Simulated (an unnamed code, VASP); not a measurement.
# Two plane-wave programs on BN

```
B N
1.0
     2.40962    0.00000    0.00000
    -1.20481    2.08679    0.00000
     0.00000    0.00000    6.92668
B N
2 2
Direct
  0.33333 0.66667 0.25000
  0.66667 0.33333 0.75000
  0.33333 0.66667 0.75000
  0.66667 0.33333 0.25000
```

Alike in both runs: task single point; functional LDA; k mesh 12 × 12 × 4; occupations gaussian, width 0.05 eV; no spin polarisation.

|  | VASP | unnamed code |
| --- | --- | --- |
| version | VASP 6.6.1 | unnamed code |
| potentials or method | VASP PAW LDA potentials, release 64 (B, N), cutoff 520 eV | scalar-relativistic, plane waves, PAW |
| valence electrons in the cell | 16 | 16 |

The unnamed code gave:

| Quantity | Value |
| --- | --- |
| gap on the k mesh at the Fermi level (eV) | 4.33 |
| least direct gap on the mesh (eV) | 4.80 |
| pressure (GPa) | 25.9 |
| traceless stress, the component that is largest in VASP (GPa) | -27.06 |

**Question.** Which values does VASP return?

**Answer.** gap on the k mesh at the Fermi level (eV): 4.32; least direct gap on the mesh (eV): 4.79; pressure (GPa): 26.5; traceless stress, the component that is largest in VASP (GPa): -27.88.

LDA's correlation is that of Perdew and Zunger in VASP and of Perdew and Wang (1992) in the unnamed code.

Cost of the runs:

|  | VASP | unnamed code |
| --- | --- | --- |
| wall time | not given | 1.3 s |
| run on | 1 core | 1 thread |
| processor | Intel Xeon Platinum 8488C (Sapphire Rapids) | Intel Xeon 6975P-C (Granite Rapids) |
| launch command | `mpirun -np 1 vasp_std > vasp.out` | `dft run input.yaml --threads 1 --pin off --max-ram 2048MiB --backend cpu --events-out ev --progress --plain --runs-dir out` |

Each run was timed once on a shared host, so it is rough. A run may also have computed things that aren't shown. The unnamed code was a development build. These times show the scale of the cost.
